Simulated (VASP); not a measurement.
# Mn (P6_3/mmc) in VASP: single point with PBE

Aim: the single point of Mn with PBE.

Everything below comes from runs of VASP 6.6.1. Logs are shortened: lines on timing, memory, paths and dates and some standing lists are left out, and cuts for length are marked.

### 1 The cell of the first run

It takes space group P6_3/mmc (No. 194, hexagonal). Conventional cell: a = 2.554 Å, b = 2.554 Å, c = 3.808 Å, α = 90.00°, β = 90.00°, γ = 120.00°. Mn (site symmetry -6m2) has 12 Mn at 2.41 to 2.55 Å within 3.2 Å.

This isn't the form of Mn at room conditions, which is a 58-atom cubic cell.

### 2 Single point, PBE

The input, INCAR:

```
SYSTEM = Mn
PREC     = Accurate       ! precision mode
ENCUT    = 520            ! plane-wave cutoff, eV
EDIFF    = 1E-7           ! SCF threshold, eV
ISMEAR   = 0              ! smearing method
SIGMA    = 0.15           ! smearing width, eV
LREAL    = .False.        ! projectors in reciprocal space
LASPH    = .True.         ! aspherical terms in the spheres
NELM     = 100            ! most SCF steps
ALGO     = Fast           ! electronic algorithm
ISIF     = 2              ! what is computed and relaxed
LWAVE    = .False.        ! write WAVECAR
LCHARG   = .True.         ! write CHGCAR
GGA      = PE             ! functional
LELF     = .True.         ! ELF
LVHAR    = .True.       
NBANDS   = 20             ! bands
```

The input, KPOINTS:

```
regular mesh
0
Gamma
  24 24 14
  0 0 0
```

The input, POSCAR:

```
Mn
1.0
    2.5536441542      0.0000000000      0.0000000000
   -1.2768220771      2.2115207098      0.0000000000
    0.0000000000      0.0000000000      3.8084947103
Mn
2
Direct
    0.6666666667      0.3333333333      0.7500000000
    0.3333333333      0.6666666667      0.2500000000
```

Potentials or basis: VASP PAW PBE potentials, release 64 (Mn_pv).

Started as:

```sh
> cat potpaw_PBE.64/Mn_pv/POTCAR > POTCAR
> mpirun -np 1 vasp_std > vasp.out
```

OUTCAR:

```text
SYSTEM = Mn
   PREC = Accurate
   ENCUT = 520
   EDIFF = 1E-7
   ISMEAR = 0
   LREAL = .False.
   LASPH = .True.
   NELM = 100
   ISIF = 2
   GGA = PE

 ion  position               nearest neighbor table
   1  0.667  0.333  0.750-   2 2.41   2 2.41   2 2.41   2 2.41   2 2.41   2 2.41
   2  0.333  0.667  0.250-   1 2.41   1 2.41   1 2.41   1 2.41   1 2.41   1 2.41

  LATTYP: Found a hexagonal cell.
 ALAT       =     2.5536441542
 C/A-ratio  =     1.4913960130

  Lattice vectors:

 A1 = (   2.5536441542,   0.0000000000,   0.0000000000)
 A2 = (  -1.2768220771,   2.2115207098,   0.0000000000)
 A3 = (   0.0000000000,   0.0000000000,   3.8084947103)

Analysis of symmetry for initial positions (statically):
=====================================================================
 Subroutine PRICEL returns:
 Original cell was already a primitive cell.

 Routine SETGRP: Setting up the symmetry group for a
 hexagonal supercell.

 Subroutine GETGRP returns: Found 24 space group operations
 (whereof 12 operations were pure point group operations)
 out of a pool of 24 trial point group operations.

The static configuration has the point symmetry D_3d.
 The point group associated with its full space group is D_6h.

Analysis of symmetry for dynamics (positions and initial velocities):
=====================================================================
 Subroutine PRICEL returns:
 Original cell was already a primitive cell.

 Routine SETGRP: Setting up the symmetry group for a
 hexagonal supercell.

 Subroutine GETGRP returns: Found 24 space group operations
 (whereof 12 operations were pure point group operations)
 out of a pool of 24 trial point group operations.

The dynamic configuration has the point symmetry D_3d.
 The point group associated with its full space group is D_6h.

 Subroutine INISYM returns: Found 24 space group operations
 (whereof 12 operations are pure point group operations),
 and found     1 'primitive' translations

----------------------------------------------------------------------------------------

                                     Primitive cell

  volume of cell :      21.5082

  direct lattice vectors                    reciprocal lattice vectors
     2.553644154  0.000000000  0.000000000     0.391597239  0.226088771  0.000000000
    -1.276822077  2.211520710  0.000000000     0.000000000  0.452177543  0.000000000
     0.000000000  0.000000000  3.808494710     0.000000000  0.000000000  0.262570931

  length of vectors
     2.553644154  2.553644154  3.808494710     0.452177543  0.452177543  0.262570931

  position of ions in fractional coordinates (direct lattice)
     0.666666667  0.333333333  0.750000000
     0.333333333  0.666666667  0.250000000
[... 79 lines left out ...]
   EDIFFG = 0.1E-05   stopping-criterion for IOM
   NSW    =      0    number of steps for IOM
   IBRION =     -1    ionic relax: 0-MD 1-quasi-New 2-CG
   NFREE  =      0    steps in history (QN), initial steepest desc. (CG)
   ISIF   =      2    stress and relaxation
   ISYM   =      2    0-nonsym 1-usesym 2-fastsym
   POTIM  = 0.5000    time-step for ionic-motion
   TEBEG  =    0.0;   TEEND  =   0.0 temperature during run
   PSTRESS=    0.0 pullay stress
   NELECT =      26.0000    total number of electrons
   NUPDOWN=      -1.0000    fix difference up-down
   EMIN   =  10.00;   EMAX   =-10.00  energy-range for DOS
   EFERMI =   0.00;   METHOD = LEGACY
   ISMEAR =     0;   SIGMA  =   0.15  broadening in eV -4-tet -1-fermi 0-gaus
   EFERMI_NEDOS =   21; number of points for ismear=-14 and -15
   IALGO  =     68    algorithm
   IMIX   =      4    mixing-type and parameters
     AMIX     =   0.40;   BMIX     =  1.00
     AMIX_MAG =   1.60;   BMIX_MAG =  1.00
  volume/ion in A,a.u.               =      10.75        72.57
  Fermi-wavevector in a.u.,A,eV,Ry     =   1.743938  3.295565 41.379665  3.041320
  Thomas-Fermi vector in A             =   2.815914
   LORBIT       =      0    0 simple, 1 ext, 2 COOP (PROOUT), +10 PAW based schemes
   GGA     = PE    functional components
   LHFCALC =     F    Hartree Fock is set to
   AEXX    =    0.0000 exact exchange contribution
   IVDW    =     0    specifies the selected vdW correction
   LEPSILON=     F    determine dielectric tensor
   LRPA    =     F    only Hartree local field effects (RPA)
 non-spin polarized calculation
 RMM-DIIS sequential band-by-band and
 Gauss-broadening in eV      SIGMA  =   0.15
  energy-cutoff  :      520.00
  volume of cell :       21.51
 maximum number of plane-waves:       594
 NGX is ok and might be reduce to    20
   NGX =  9   NGY =  9   NGZ = 15

 number of electron      25.9999998 magnetization

 Free energy of the ion-electron system (eV)
  ---------------------------------------------------
  ext. energy  EPLUGINS =         0.00000000
  ---------------------------------------------------
  free energy    TOTEN  =       -17.81404747 eV

  energy without entropy =      -17.77388728  energy(sigma->0) =      -17.79396737

 E-fermi :  10.3660     XC(G=0): -14.0049

 val. band max:       10.3655560938   @ k =   0.3333   0.3333   0.3571
 cond. band min:      10.3678879727   @ k =   0.3750   0.2083   0.1429
 fundamental gap:      0.0023318788
 Fermi energy:        10.3660322295

 k-point     1 :       0.0000    0.0000    0.0000
  band No.  band energies     occupation
      1     -37.9099      2.00000
      2     -37.3176      2.00000
      3     -37.3176      2.00000
      4     -37.1592      2.00000
      5     -37.1592      2.00000
      6     -37.0005      2.00000
[... 541 lines left out ...]
     19      22.5838      0.00000
     20      22.9069      0.00000

 [... further k-points ...]

------------------------ aborting loop because EDIFF is reached ----------------------------------------

  FORCE on cell =-STRESS in cart. coord.  units (eV):
  Direction    XX          YY          ZZ          XY          YZ          ZX
  --------------------------------------------------------------------------------------
  -------------------------------------------------------------------------------------
  Total       -0.9890340     -0.9890340      2.1160928      0.0000000      0.0000000      0.0000000
  in kB      -73.6744743    -73.6744743    157.6306052      0.0000000      0.0000000      0.0000000
  external PRESSURE =       3.4272189 kB  Pullay stress =       0.0000000 kB

 VOLUME and BASIS-vectors are now :
 -----------------------------------------------------------------------------
  energy-cutoff  :      520.00
  volume of cell :       21.51
      direct lattice vectors                 reciprocal lattice vectors
     2.553644154  0.000000000  0.000000000     0.391597239  0.226088771  0.000000000
    -1.276822077  2.211520710  0.000000000     0.000000000  0.452177543  0.000000000
     0.000000000  0.000000000  3.808494710     0.000000000  0.000000000  0.262570931

 POSITION                                       TOTAL-FORCE (eV/Angst)
 -----------------------------------------------------------------------------------
      1.27682      0.73717      2.85637         0.000000     -0.000000      0.000000
     -0.00000      1.47435      0.95212        -0.000000      0.000000      0.000000
 -----------------------------------------------------------------------------------
    total drift:                                0.000000     -0.000000      0.000000

  FREE ENERGIE OF THE ION-ELECTRON SYSTEM (eV)
  ---------------------------------------------------
  free  energy   TOTEN  =       -17.8140474688 eV

  energy  without entropy=      -17.7738872794  energy(sigma->0) =      -17.79396737
```

OSZICAR:

```text
N       E                     dE             d eps       ncg     rms          rms(c)
DAV:   1     0.249611309673E+03    0.24961E+03   -0.15883E+04 19640   0.184E+03
DAV:   2    -0.115224129916E+02   -0.26113E+03   -0.25316E+03 19588   0.461E+02
DAV:   3    -0.210192620921E+02   -0.94968E+01   -0.93996E+01 20992   0.104E+02
DAV:   4    -0.211160459534E+02   -0.96784E-01   -0.96771E-01 21172   0.104E+01
DAV:   5    -0.211180005765E+02   -0.19546E-02   -0.19546E-02 20980   0.148E+00    0.186E+01
RMM:   6    -0.179454521856E+02    0.31725E+01   -0.14732E+01 20411   0.396E+01    0.277E+00
RMM:   7    -0.178335223779E+02    0.11193E+00   -0.61453E-01 20814   0.844E+00    0.102E+00
RMM:   8    -0.178171241270E+02    0.16398E-01   -0.29223E-02 20915   0.158E+00    0.419E-01
RMM:   9    -0.178139973386E+02    0.31268E-02   -0.47262E-03 21208   0.872E-01    0.558E-02
RMM:  10    -0.178140699081E+02   -0.72570E-04   -0.10263E-03 23953   0.380E-01    0.447E-02
RMM:  11    -0.178140618948E+02    0.80133E-05   -0.69950E-05 21834   0.952E-02    0.232E-02
RMM:  12    -0.178140453287E+02    0.16566E-04   -0.14463E-05 21680   0.402E-02    0.756E-03
RMM:  13    -0.178140471078E+02   -0.17791E-05   -0.39969E-06 21770   0.217E-02    0.166E-03
RMM:  14    -0.178140473391E+02   -0.23126E-06   -0.10932E-06 19253   0.992E-03    0.250E-03
RMM:  15    -0.178140471768E+02    0.16231E-06   -0.19188E-07 12925   0.408E-03    0.236E-03
RMM:  16    -0.178140474696E+02   -0.29289E-06   -0.35712E-08 11314   0.199E-03    0.259E-03
RMM:  17    -0.178140474688E+02    0.81855E-09   -0.18259E-08 11157   0.147E-03
   1 F= -.17814047E+02 E0= -.17793967E+02  d E =-.401602E-01
```

stdout:

```text
POSCAR found type information on POSCAR Mn
 POSCAR found :  1 types and       2 ions
 scaLAPACK will be used
 LDA part: xc-table for (Slater+PW92), standard interpolation
 POSCAR, INCAR and KPOINTS ok, starting setup
 FFT: planning ... GRIDC
 FFT: planning ... GRID_SOFT
 FFT: planning ... GRID
 WAVECAR not read
 entering main loop
WARNING in EDDRMM: call to ZHEGV failed, returncode =   8  4     20
```

It took 6.5 min on 1 thread of AMD EPYC 7R13, shared host; peak memory 0.24 GiB.

Results:

* Free energy: -17.8140 eV
* Pressure: 0.3 GPa
* Band gap on the k mesh: zero (bands 13 and 14 overlap by 2.25 eV)

Caveat: the stress differs along the axes, from -7 to 16 GPa; the run has no spin polarisation. Spin polarisation is off, so any magnetic state and its effect on volume and gap are missing.
